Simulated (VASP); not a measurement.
# NaHO3 (Pm-3m) in VASP: single point with r2SCAN

Aim: the single point of NaHO3 with r2SCAN.

Everything below comes from runs of VASP 6.6.1. Logs are shortened: lines on timing, memory, paths and dates and some standing lists are left out, and cuts for length are marked.

## 1. The cell of the first run

It takes space group Pm-3m (No. 221, cubic). The conventional cell has a = 3.671 Å, b = 3.671 Å, c = 3.671 Å, α = 90.00°, β = 90.00°, γ = 90.00°. Within 3.4 Å of Na (site symmetry m-3m) lie 12 O at 2.60 Å and 8 H at 3.18 Å. H (site symmetry m-3m) has 6 O at 1.84 Å within 2.4 Å. Within 2.4 Å of O (site symmetry 4/mmm) lie 2 H at 1.84 Å.

## 2. Single point, r2SCAN

Contents of POSCAR:

```
NaHO3
1.0
    3.6710480000      0.0000000000      0.0000000000
    0.0000000000      3.6710480000      0.0000000000
    0.0000000000      0.0000000000      3.6710480000
Na H O
1 1 3
Direct
    0.0000000000      0.0000000000      0.0000000000
    0.5000000000      0.5000000000      0.5000000000
    0.5000000000      0.5000000000      0.0000000000
    0.0000000000      0.5000000000      0.5000000000
    0.5000000000      0.0000000000      0.5000000000
```

Contents of INCAR.step1:

```
ALGO = Normal ; EDIFF = 1E-5
ENCUT = 660 ; GGA = PE
GGA_COMPAT = False ; ISMEAR = 1
LASPH = True ; LCHARG = False
LREAL = False ; LWAVE = True
NBANDS = 21 ; NELM = 120
PREC = Accurate ; SIGMA = 0.001
```

Contents of INCAR.step2:

```
ALGO = Normal ; EDIFF = 1E-6
ENCUT = 660 ; GGA_COMPAT = False
ISIF = 2 ; ISMEAR = 1
ISTART = 1 ; LASPH = True
LCHARG = False ; LMIXTAU = True
LREAL = False ; LWAVE = False
METAGGA = R2SCAN ; NBANDS = 21
NELM = 120 ; PREC = Accurate
SIGMA = 0.001
```

Contents of KPOINTS:

```
Automatic mesh
0
Gamma
  5 5 5
  0.5 0.5 0.5
```

Potentials or basis: VASP PAW PBE potentials, release 64 (Na_pv, H, O).

On the command line:

```bash
cat potpaw_PBE.64/Na_pv/POTCAR potpaw_PBE.64/H/POTCAR potpaw_PBE.64/O/POTCAR > POTCAR
cp INCAR.step1 INCAR
mpirun -np 1 vasp_std > vasp.out
cp INCAR.step2 INCAR
mpirun -np 1 vasp_std > vasp.out
```

OUTCAR:

```text
EDIFF = 1E-6
   ENCUT = 660
   ISIF = 2
   ISMEAR = 1
   ISTART = 1
   LASPH = True
   LREAL = False
   METAGGA = R2SCAN
   NELM = 120
   PREC = Accurate

 ion  position               nearest neighbor table
   1  0.000  0.000  0.000-
   2  0.500  0.500  0.500-
   3  0.500  0.500  0.000-
   4  0.000  0.500  0.500-
   5  0.500  0.000  0.500-

  LATTYP: Found a simple cubic cell.
 ALAT       =     3.6710480000

  Lattice vectors:

 A1 = (   3.6710480000,   0.0000000000,   0.0000000000)
 A2 = (   0.0000000000,   3.6710480000,   0.0000000000)
 A3 = (   0.0000000000,   0.0000000000,   3.6710480000)

Analysis of symmetry for initial positions (statically):
=====================================================================
 Subroutine PRICEL returns:
 Original cell was already a primitive cell.

 Routine SETGRP: Setting up the symmetry group for a
 simple cubic supercell.

 Subroutine GETGRP returns: Found 48 space group operations
 (whereof 48 operations were pure point group operations)
 out of a pool of 48 trial point group operations.

The static configuration has the point symmetry O_h .

Analysis of symmetry for dynamics (positions and initial velocities):
=====================================================================
 Subroutine PRICEL returns:
 Original cell was already a primitive cell.

 Routine SETGRP: Setting up the symmetry group for a
 simple cubic supercell.

 Subroutine GETGRP returns: Found 48 space group operations
 (whereof 48 operations were pure point group operations)
 out of a pool of 48 trial point group operations.

The dynamic configuration has the point symmetry O_h .

 Subroutine INISYM returns: Found 48 space group operations
 (whereof 48 operations are pure point group operations),
 and found     1 'primitive' translations

----------------------------------------------------------------------------------------

                                     Primitive cell

  volume of cell :      49.4732

  direct lattice vectors                    reciprocal lattice vectors
     3.671048000  0.000000000  0.000000000     0.272401777  0.000000000  0.000000000
     0.000000000  3.671048000  0.000000000     0.000000000  0.272401777  0.000000000
     0.000000000  0.000000000  3.671048000     0.000000000  0.000000000  0.272401777

  length of vectors
     3.671048000  3.671048000  3.671048000     0.272401777  0.272401777  0.272401777

  position of ions in fractional coordinates (direct lattice)
     0.000000000  0.000000000  0.000000000
     0.500000000  0.500000000  0.500000000
     0.500000000  0.500000000  0.000000000
     0.000000000  0.500000000  0.500000000
     0.500000000  0.000000000  0.500000000

  ion indices of the primitive-cell ions
   primitive index   ion index
                 1           1
                 2           2
                 3           3
                 4           4
                 5           5

----------------------------------------------------------------------------------------

 KPOINTS: Automatic mesh

Automatic generation of k-mesh.
 Grid dimensions read from file:
 generate k-points for:    5    5    5

 Generating k-lattice:

  Cartesian coordinates                     Fractional coordinates (reciprocal lattice)
     0.054480355  0.000000000  0.000000000     0.200000000  0.000000000  0.000000000
     0.000000000  0.054480355  0.000000000     0.000000000  0.200000000  0.000000000
     0.000000000  0.000000000  0.054480355     0.000000000  0.000000000  0.200000000

  Length of vectors
     0.054480355  0.054480355  0.054480355

  Shift w.r.t. Gamma in fractional coordinates (k-lattice)
     0.500000000  0.500000000  0.500000000

 Subroutine IBZKPT returns following result:
 ===========================================

 Found     10 irreducible k-points:

 Following reciprocal coordinates:
            Coordinates               Weight
  0.100000  0.100000  0.100000      8.000000
  0.300000  0.100000  0.100000     24.000000
  0.500000  0.100000  0.100000     12.000000
  0.300000  0.300000  0.100000     24.000000
  0.500000  0.300000  0.100000     24.000000
  0.500000  0.500000  0.100000      6.000000
  0.300000  0.300000  0.300000      8.000000
  0.500000  0.300000  0.300000     12.000000
  0.500000  0.500000  0.300000      6.000000
  0.500000  0.500000  0.500000      1.000000
   k-points           NKPTS =     10   k-points in BZ     NKDIM =     10   number of bands    NBANDS=     21
   number of dos      NEDOS =    301   number of ions     NIONS =      5
   total plane-waves  NPLWV =  32768
   dimension x,y,z NGX =    32 NGY =   32 NGZ =   32
   dimension x,y,z NGXF=    64 NGYF=   64 NGZF=   64
   ions per type =               1   1   3
   NGX,Y,Z   is equivalent  to a cutoff of  14.49, 14.49, 14.49 a.u.
   NGXF,Y,Z  is equivalent  to a cutoff of  28.98, 28.98, 28.98 a.u.
 SYSTEM =  unknown system
   PREC   = accura    normal or accurate (medium, high low for compatibility)
   ISTART =      1    job   : 0-new  1-cont  2-samecut
   ICHARG =      0    charge: 1-file 2-atom 10-const
   ISPIN  =      1    spin polarized calculation?
   LNONCOLLINEAR =      F non collinear calculations
   LSORBIT =      F    spin-orbit coupling
   LASPH  =      T    aspherical Exc in radial PAW
   ENCUT  =  660.0 eV  48.51 Ry    6.96 a.u.   7.69  7.69  7.69*2*pi/ulx,y,z
   NELM   =    120;   NELMIN=  2; NELMDL=  0     # of ELM steps
   EDIFF  = 0.1E-05   stopping-criterion for ELM
   LREAL  =      F    real-space projection
   EDIFFG = 0.1E-04   stopping-criterion for IOM
   NSW    =      0    number of steps for IOM
   IBRION =     -1    ionic relax: 0-MD 1-quasi-New 2-CG
   NFREE  =      0    steps in history (QN), initial steepest desc. (CG)
   ISIF   =      2    stress and relaxation
   ISYM   =      2    0-nonsym 1-usesym 2-fastsym
   POTIM  = 0.5000    time-step for ionic-motion
   TEBEG  =    0.0;   TEEND  =   0.0 temperature during run
   PSTRESS=    0.0 pullay stress
   NELECT =      26.0000    total number of electrons
   NUPDOWN=      -1.0000    fix difference up-down
   EMIN   =  10.00;   EMAX   =-10.00  energy-range for DOS
   EFERMI =   0.00;   METHOD = LEGACY
   ISMEAR =     1;   SIGMA  =   0.00  broadening in eV -4-tet -1-fermi 0-gaus
   EFERMI_NEDOS =   21; number of points for ismear=-14 and -15
   IALGO  =     38    algorithm
   IMIX   =      4    mixing-type and parameters
     AMIX     =   0.40;   BMIX     =  1.00
     AMIX_MAG =   1.60;   BMIX_MAG =  1.00
  volume/ion in A,a.u.               =       9.89        66.77
  Fermi-wavevector in a.u.,A,eV,Ry     =   1.321121  2.496556 23.747069  1.745360
  Thomas-Fermi vector in A             =   2.450898
   LORBIT       =      0    0 simple, 1 ext, 2 COOP (PROOUT), +10 PAW based schemes
   METAGGA = R2SCAN    functional components
   LHFCALC =     F    Hartree Fock is set to
   AEXX    =    0.0000 exact exchange contribution
   IVDW    =     0    specifies the selected vdW correction
   LEPSILON=     F    determine dielectric tensor
   LRPA    =     F    only Hartree local field effects (RPA)
 non-spin polarized calculation
 Methfessel and Paxton  Order N= 1 SIGMA  =   0.00
  energy-cutoff  :      660.00
  volume of cell :       49.47
 maximum number of plane-waves:      1918
 NGX is ok and might be reduce to    32

 number of electron      25.9999994 magnetization

 Free energy of the ion-electron system (eV)
  ---------------------------------------------------
  ext. energy  EPLUGINS =         0.00000000
  ---------------------------------------------------
  free energy    TOTEN  =       -21.06264875 eV

  energy without entropy =      -21.06264307  energy(sigma->0) =      -21.06264685

 E-fermi :  -0.8300     XC(G=0): -10.5912

 val. band max:       -0.8306222888   @ k =   0.5000   0.3000   0.3000
 cond. band min:      -0.7781463671   @ k =   0.5000   0.1000   0.1000
 fundamental gap:      0.0524759216
 Fermi energy:        -0.8300296879

 k-point     1 :       0.1000    0.1000    0.1000
  band No.  band energies     occupation
      1     -21.9695      2.00000
      2     -21.9588      2.00000
      3     -21.9588      2.00000
      4     -19.5183      2.00000
      5     -17.4148      2.00000
      6     -17.4148      2.00000
[... 13 lines left out ...]
     20      17.1143      0.00000
     21      18.0705      0.00000

 k-point     2 :       0.3000    0.1000    0.1000
  band No.  band energies     occupation
      1     -22.0082      2.00000
      2     -21.9593      2.00000
      3     -21.9554      2.00000
      4     -19.1683      2.00000
      5     -17.7572      2.00000
      6     -17.3952      2.00000
[... 13 lines left out ...]
     20      16.4232      0.00000
     21      17.6081      0.00000

 k-point     3 :       0.5000    0.1000    0.1000
  band No.  band energies     occupation
      1     -22.0328      2.00000
      2     -21.9574      2.00000
      3     -21.9533      2.00000
      4     -18.8095      2.00000
      5     -18.1146      2.00000
      6     -17.3831      2.00000
[... 13 lines left out ...]
     20      16.2330      0.00000
     21      17.5628      0.00000
[... 121 lines left out ...]
 k-point     9 :       0.5000    0.5000    0.3000
  band No.  band energies     occupation
      1     -21.9849      2.00000
      2     -21.9849      2.00000
      3     -21.9659      2.00000
      4     -18.0767      2.00000
      5     -18.0154      2.00000
      6     -18.0154      2.00000
[... 13 lines left out ...]
     20      15.5727      0.00000
     21      16.3605      0.00000

 k-point    10 :       0.5000    0.5000    0.5000
  band No.  band energies     occupation
      1     -21.9758      2.00000
      2     -21.9758      2.00000
      3     -21.9758      2.00000
      4     -18.0115      2.00000
      5     -18.0115      2.00000
      6     -18.0115      2.00000
[... 13 lines left out ...]
     20      15.4945      0.00000
     21      15.5055      0.00000

------------------------ aborting loop because EDIFF is reached ----------------------------------------

  FORCE on cell =-STRESS in cart. coord.  units (eV):
  Direction    XX          YY          ZZ          XY          YZ          ZX
  --------------------------------------------------------------------------------------
  -------------------------------------------------------------------------------------
  Total       -5.2871165     -5.2871165     -5.2871165      0.0000000      0.0000000     -0.0000000
  in kB     -171.2218861   -171.2218861   -171.2218861      0.0000000      0.0000000     -0.0000000
  external PRESSURE =    -171.2218861 kB  Pullay stress =       0.0000000 kB

 VOLUME and BASIS-vectors are now :
 -----------------------------------------------------------------------------
  energy-cutoff  :      660.00
  volume of cell :       49.47
      direct lattice vectors                 reciprocal lattice vectors
     3.671048000  0.000000000  0.000000000     0.272401777  0.000000000  0.000000000
     0.000000000  3.671048000  0.000000000     0.000000000  0.272401777  0.000000000
     0.000000000  0.000000000  3.671048000     0.000000000  0.000000000  0.272401777

 POSITION                                       TOTAL-FORCE (eV/Angst)
 -----------------------------------------------------------------------------------
      0.00000      0.00000      0.00000         0.000000      0.000000      0.000000
      1.83552      1.83552      1.83552         0.000000      0.000000      0.000000
      1.83552      1.83552      0.00000         0.000000      0.000000      0.000000
      0.00000      1.83552      1.83552         0.000000      0.000000      0.000000
      1.83552      0.00000      1.83552         0.000000      0.000000      0.000000
 -----------------------------------------------------------------------------------
    total drift:                                0.000000     -0.000000     -0.000000

  FREE ENERGIE OF THE ION-ELECTRON SYSTEM (eV)
  ---------------------------------------------------
  free  energy   TOTEN  =       -21.0626487455 eV

  energy  without entropy=      -21.0626430719  energy(sigma->0) =      -21.06264685
```

It took 47 s on 1 thread of Intel Xeon (Emerald Rapids), shared host; peak memory 0.19 GiB.

What came out:

- Free energy: -21.0626 eV
- Pressure: -17.1 GPa
- Band gap on the k mesh: zero (bands 13 and 14 overlap by 0.67 eV)

Caveat: the cell stands under tension; the PAW data sets were made with another functional, which shifts forces and pressure a little.

The gap in the log of VASP goes by the Fermi energy; the results here count the filled bands.